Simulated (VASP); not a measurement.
# TaN (Fm-3m) in VASP: single point with r2SCAN

Aim: the single point of TaN with r2SCAN.

All numbers are computed with VASP 6.6.1; they aren't measurements. Logs are shortened: lines on timing, memory, paths and dates and some standing lists are left out, and cuts for length are marked.

## 1. The cell of the first run

Symmetry: Fm-3m, No. 225, cubic system. Conventional cell: a = 4.423 Å, b = 4.423 Å, c = 4.423 Å, α = 90.00°, β = 90.00°, γ = 90.00°. Ta (site symmetry m-3m) has 6 N at 2.21 Å within 2.9 Å. N (site symmetry m-3m) has 6 Ta at 2.21 Å within 2.9 Å.

## 2. Single point, r2SCAN

POSCAR reads:

```
TaN
1.0
    0.0000000000      2.2113230000      2.2113230000
    2.2113230000      0.0000000000      2.2113230000
    2.2113230000      2.2113230000      0.0000000000
Ta N
1 1
Direct
    0.5000000000      0.5000000000      0.5000000000
    0.0000000000      0.0000000000      0.0000000000
```

INCAR.step1 reads:

```
SYSTEM = TaN
PREC = Accurate ; ENCUT = 660
ISMEAR = 0 ; SIGMA = 0.1
LREAL = .False. ; LASPH = .True.
NELM = 120 ; NBANDS = 15
GGA = PE ; ALGO = Normal
EDIFF = 1E-5 ; LWAVE = .True.
LCHARG = .False. ; GGA_COMPAT = .False.
```

INCAR.step2 reads:

```
SYSTEM = TaN
PREC = Accurate ; ENCUT = 660
EDIFF = 1E-6 ; ISMEAR = 0
SIGMA = 0.1 ; LREAL = .False.
LASPH = .True. ; NELM = 120
ALGO = Normal ; ISIF = 2
LWAVE = .False. ; LCHARG = .True.
METAGGA = R2SCAN ; LMIXTAU = .True.
LELF = .True. ; LVHAR = .True.
NBANDS = 15 ; ISTART = 1
GGA_COMPAT = .False.
```

KPOINTS reads:

```
Automatic mesh
0
Gamma
  8 8 8
  0 0 0
```

Potentials or basis: VASP PAW PBE potentials, release 64 (Ta_pv, N).

Run with:

```bash
cat potpaw_PBE.64/Ta_pv/POTCAR potpaw_PBE.64/N/POTCAR > POTCAR
cp INCAR.step1 INCAR
mpirun -np 1 vasp_std > vasp.out
cp INCAR.step2 INCAR
mpirun -np 1 vasp_std > vasp.out
```

OUTCAR:

```text
SYSTEM = TaN
   PREC = Accurate
   ENCUT = 660
   EDIFF = 1E-6
   ISMEAR = 0
   LREAL = .False.
   LASPH = .True.
   NELM = 120
   ISIF = 2
   METAGGA = R2SCAN
   ISTART = 1

 ion  position               nearest neighbor table
   1  0.500  0.500  0.500-   2 2.21   2 2.21   2 2.21   2 2.21   2 2.21   2 2.21
   2  0.000  0.000  0.000-   1 2.21   1 2.21   1 2.21   1 2.21   1 2.21   1 2.21

  LATTYP: Found a face centered cubic cell.
 ALAT       =     4.4226460000

  Lattice vectors:

 A1 = (   0.0000000000,   2.2113230000,   2.2113230000)
 A2 = (   2.2113230000,   0.0000000000,   2.2113230000)
 A3 = (   2.2113230000,   2.2113230000,   0.0000000000)

Analysis of symmetry for initial positions (statically):
=====================================================================
 Subroutine PRICEL returns:
 Original cell was already a primitive cell.

 Routine SETGRP: Setting up the symmetry group for a
 face centered cubic supercell.

 Subroutine GETGRP returns: Found 48 space group operations
 (whereof 48 operations were pure point group operations)
 out of a pool of 48 trial point group operations.

The static configuration has the point symmetry O_h .

Analysis of symmetry for dynamics (positions and initial velocities):
=====================================================================
 Subroutine PRICEL returns:
 Original cell was already a primitive cell.

 Routine SETGRP: Setting up the symmetry group for a
 face centered cubic supercell.

 Subroutine GETGRP returns: Found 48 space group operations
 (whereof 48 operations were pure point group operations)
 out of a pool of 48 trial point group operations.

The dynamic configuration has the point symmetry O_h .

 Subroutine INISYM returns: Found 48 space group operations
 (whereof 48 operations are pure point group operations),
 and found     1 'primitive' translations

----------------------------------------------------------------------------------------

                                     Primitive cell

  volume of cell :      21.6265

  direct lattice vectors                    reciprocal lattice vectors
     0.000000000  2.211323000  2.211323000    -0.226108985  0.226108985  0.226108985
     2.211323000  0.000000000  2.211323000     0.226108985 -0.226108985  0.226108985
     2.211323000  2.211323000  0.000000000     0.226108985  0.226108985 -0.226108985

  length of vectors
     3.127282977  3.127282977  3.127282977     0.391632251  0.391632251  0.391632251

  position of ions in fractional coordinates (direct lattice)
     0.500000000  0.500000000  0.500000000
     0.000000000  0.000000000  0.000000000

  ion indices of the primitive-cell ions
   primitive index   ion index
                 1           1
                 2           2

----------------------------------------------------------------------------------------

 KPOINTS: Automatic mesh

Automatic generation of k-mesh.
 Grid dimensions read from file:
 generate k-points for:    8    8    8

 Generating k-lattice:

  Cartesian coordinates                     Fractional coordinates (reciprocal lattice)
    -0.028263623  0.028263623  0.028263623     0.125000000  0.000000000  0.000000000
     0.028263623 -0.028263623  0.028263623     0.000000000  0.125000000  0.000000000
     0.028263623  0.028263623 -0.028263623     0.000000000  0.000000000  0.125000000

  Length of vectors
     0.048954031  0.048954031  0.048954031

  Shift w.r.t. Gamma in fractional coordinates (k-lattice)
     0.000000000  0.000000000  0.000000000

 Subroutine IBZKPT returns following result:
 ===========================================

 Found     29 irreducible k-points:

 Following reciprocal coordinates:
            Coordinates               Weight
  0.000000  0.000000  0.000000      1.000000
  0.125000  0.000000  0.000000      8.000000
  0.250000  0.000000  0.000000      8.000000
  0.375000  0.000000  0.000000      8.000000
  0.500000  0.000000  0.000000      4.000000
  0.125000  0.125000  0.000000      6.000000
[... 16 lines left out ...]
  0.500000  0.250000  0.125000     48.000000
 -0.375000  0.250000  0.125000     24.000000
 [... further k-points ...]
   k-points           NKPTS =     29   k-points in BZ     NKDIM =     29   number of bands    NBANDS=     15
   number of dos      NEDOS =    301   number of ions     NIONS =      2
   total plane-waves  NPLWV =  21952
   dimension x,y,z NGX =    28 NGY =   28 NGZ =   28
   dimension x,y,z NGXF=    56 NGYF=   56 NGZF=   56
   ions per type =               1   1
   NGX,Y,Z   is equivalent  to a cutoff of  14.88, 14.88, 14.88 a.u.
   NGXF,Y,Z  is equivalent  to a cutoff of  29.77, 29.77, 29.77 a.u.
 SYSTEM =  TaN
   PREC   = accura    normal or accurate (medium, high low for compatibility)
   ISTART =      1    job   : 0-new  1-cont  2-samecut
   ICHARG =      0    charge: 1-file 2-atom 10-const
   ISPIN  =      1    spin polarized calculation?
   LNONCOLLINEAR =      F non collinear calculations
   LSORBIT =      F    spin-orbit coupling
   LASPH  =      T    aspherical Exc in radial PAW
   ENCUT  =  660.0 eV  48.51 Ry    6.96 a.u.   6.55  6.55  6.55*2*pi/ulx,y,z
   NELM   =    120;   NELMIN=  2; NELMDL=  0     # of ELM steps
   EDIFF  = 0.1E-05   stopping-criterion for ELM
   LREAL  =      F    real-space projection
   EDIFFG = 0.1E-04   stopping-criterion for IOM
   NSW    =      0    number of steps for IOM
   IBRION =     -1    ionic relax: 0-MD 1-quasi-New 2-CG
   NFREE  =      0    steps in history (QN), initial steepest desc. (CG)
   ISIF   =      2    stress and relaxation
   ISYM   =      2    0-nonsym 1-usesym 2-fastsym
   POTIM  = 0.5000    time-step for ionic-motion
   TEBEG  =    0.0;   TEEND  =   0.0 temperature during run
   PSTRESS=    0.0 pullay stress
   NELECT =      16.0000    total number of electrons
   NUPDOWN=      -1.0000    fix difference up-down
   EMIN   =  10.00;   EMAX   =-10.00  energy-range for DOS
   EFERMI =   0.00;   METHOD = LEGACY
   ISMEAR =     0;   SIGMA  =   0.10  broadening in eV -4-tet -1-fermi 0-gaus
   EFERMI_NEDOS =   21; number of points for ismear=-14 and -15
   IALGO  =     38    algorithm
   IMIX   =      4    mixing-type and parameters
     AMIX     =   0.40;   BMIX     =  1.00
     AMIX_MAG =   1.60;   BMIX_MAG =  1.00
  volume/ion in A,a.u.               =      10.81        72.97
  Fermi-wavevector in a.u.,A,eV,Ry     =   1.480651  2.798024 29.828417  2.192327
  Thomas-Fermi vector in A             =   2.594659
   LORBIT       =      0    0 simple, 1 ext, 2 COOP (PROOUT), +10 PAW based schemes
   METAGGA = R2SCAN    functional components
   LHFCALC =     F    Hartree Fock is set to
   AEXX    =    0.0000 exact exchange contribution
   IVDW    =     0    specifies the selected vdW correction
   LEPSILON=     F    determine dielectric tensor
   LRPA    =     F    only Hartree local field effects (RPA)
 non-spin polarized calculation
 Gauss-broadening in eV      SIGMA  =   0.10
  energy-cutoff  :      660.00
  volume of cell :       21.63
 maximum number of plane-waves:       869
 NGX is ok and might be reduce to    28

 number of electron      15.9999999 magnetization

 Free energy of the ion-electron system (eV)
  ---------------------------------------------------
  ext. energy  EPLUGINS =         0.00000000
  ---------------------------------------------------
  free energy    TOTEN  =       -59.60076963 eV

  energy without entropy =      -59.59790311  energy(sigma->0) =      -59.59933637

 E-fermi :   9.4801     XC(G=0): -14.3413

 val. band max:        9.4003891949   @ k =  -0.2500   0.3750   0.1250
 cond. band min:       9.5555122870   @ k =   0.0000   0.0000   0.0000
 fundamental gap:      0.1551230920
 Fermi energy:         9.4800721580

 k-point     1 :       0.0000    0.0000    0.0000
  band No.  band energies     occupation
      1     -27.7534      2.00000
      2     -27.7534      2.00000
      3     -27.7534      2.00000
      4     -10.4468      2.00000
      5       5.3299      2.00000
      6       5.3299      2.00000
      7       5.3299      2.00000
      8       7.3012      2.00000
      9       7.3012      2.00000
     10       7.3012      2.00000
     11       9.5555      0.28602
     12       9.5555      0.28602
     13      11.0645      0.00000
     14      18.9485      0.00000
     15      19.4245      0.00000

 k-point     2 :       0.1250    0.0000    0.0000
  band No.  band energies     occupation
      1     -27.8826      2.00000
      2     -27.7649      2.00000
      3     -27.7649      2.00000
      4     -10.0856      2.00000
      5       3.7814      2.00000
      6       4.3036      2.00000
      7       4.3036      2.00000
      8       7.8271      2.00000
      9       7.8271      2.00000
     10       7.8581      2.00000
     11      10.8896      0.00000
     12      10.8896      0.00000
     13      12.1348      0.00000
     14      18.9485      0.00000
     15      20.5175      0.00000

 k-point     3 :       0.2500    0.0000    0.0000
  band No.  band energies     occupation
      1     -28.1818      2.00000
      2     -27.7926      2.00000
      3     -27.7926      2.00000
      4      -9.1559      2.00000
      5       1.4443      2.00000
      6       2.8661      2.00000
      7       2.8661      2.00000
      8       8.6637      2.00000
      9       9.0218      2.00000
     10       9.0218      2.00000
     11      13.4213      0.00000
     12      13.4213      0.00000
     13      14.0233      0.00000
     14      18.9477      0.00000
     15      22.2412      0.00000
[... 343 lines left out ...]
 k-point    23 :       0.5000    0.2500    0.1250
  band No.  band energies     occupation
      1     -28.3849      2.00000
      2     -28.0185      2.00000
      3     -27.8771      2.00000
      4      -8.3086      2.00000
      5       0.1661      2.00000
      6       2.0642      2.00000
      7       2.5171      2.00000
      8       8.2657      2.00000
      9      11.3343      0.00000
     10      11.5533      0.00000
     11      13.1329      0.00000
     12      15.6566      0.00000
     13      17.8592      0.00000
     14      18.9422      0.00000
     15      20.6369      0.00000

 k-point    24 :      -0.3750    0.2500    0.1250
  band No.  band energies     occupation
      1     -28.4485      2.00000
      2     -28.0386      2.00000
      3     -27.9018      2.00000
      4      -8.0902      2.00000
      5      -0.0490      2.00000
      6       2.0030      2.00000
      7       2.0984      2.00000
      8       9.6413      0.02257
      9      10.0965      0.00000
     10      12.0023      0.00000
     11      14.6259      0.00000
     12      15.8769      0.00000
     13      18.0674      0.00000
     14      18.9388      0.00000
     15      20.2019      0.00000

 [... further k-points ...]

------------------------ aborting loop because EDIFF is reached ----------------------------------------

  FORCE on cell =-STRESS in cart. coord.  units (eV):
  Direction    XX          YY          ZZ          XY          YZ          ZX
  --------------------------------------------------------------------------------------
  -------------------------------------------------------------------------------------
  Total       -0.5403311     -0.5403311     -0.5403311      0.0000000      0.0000000      0.0000000
  in kB      -40.0298541    -40.0298541    -40.0298541      0.0000000      0.0000000      0.0000000
  external PRESSURE =     -40.0298541 kB  Pullay stress =       0.0000000 kB

 VOLUME and BASIS-vectors are now :
 -----------------------------------------------------------------------------
  energy-cutoff  :      660.00
  volume of cell :       21.63
      direct lattice vectors                 reciprocal lattice vectors
     0.000000000  2.211323000  2.211323000    -0.226108985  0.226108985  0.226108985
     2.211323000  0.000000000  2.211323000     0.226108985 -0.226108985  0.226108985
     2.211323000  2.211323000  0.000000000     0.226108985  0.226108985 -0.226108985

 POSITION                                       TOTAL-FORCE (eV/Angst)
 -----------------------------------------------------------------------------------
      2.21132      2.21132      2.21132         0.000000     -0.000000      0.000000
      0.00000      0.00000      0.00000        -0.000000      0.000000     -0.000000
 -----------------------------------------------------------------------------------
    total drift:                                0.000000      0.000000      0.000000

  FREE ENERGIE OF THE ION-ELECTRON SYSTEM (eV)
  ---------------------------------------------------
  free  energy   TOTEN  =       -59.6007696344 eV

  energy  without entropy=      -59.5979031143  energy(sigma->0) =      -59.59933637
```

It took 52 s on 1 thread of Intel Xeon 8481C, shared host; peak memory 0.17 GiB.

Results:

```
Free energy            : -59.6008 eV
Pressure               : -4.0 GPa
Band gap on the k mesh : zero (bands 8 and 9 overlap by 3.99 eV)
```

Caveat: the cell stands under tension; the PAW data sets were made with another functional, which shifts forces and pressure a little; spin-orbit coupling is left out, which moves the levels of the heavy elements.

The gap in the log of VASP goes by the Fermi energy; the results here count the filled bands.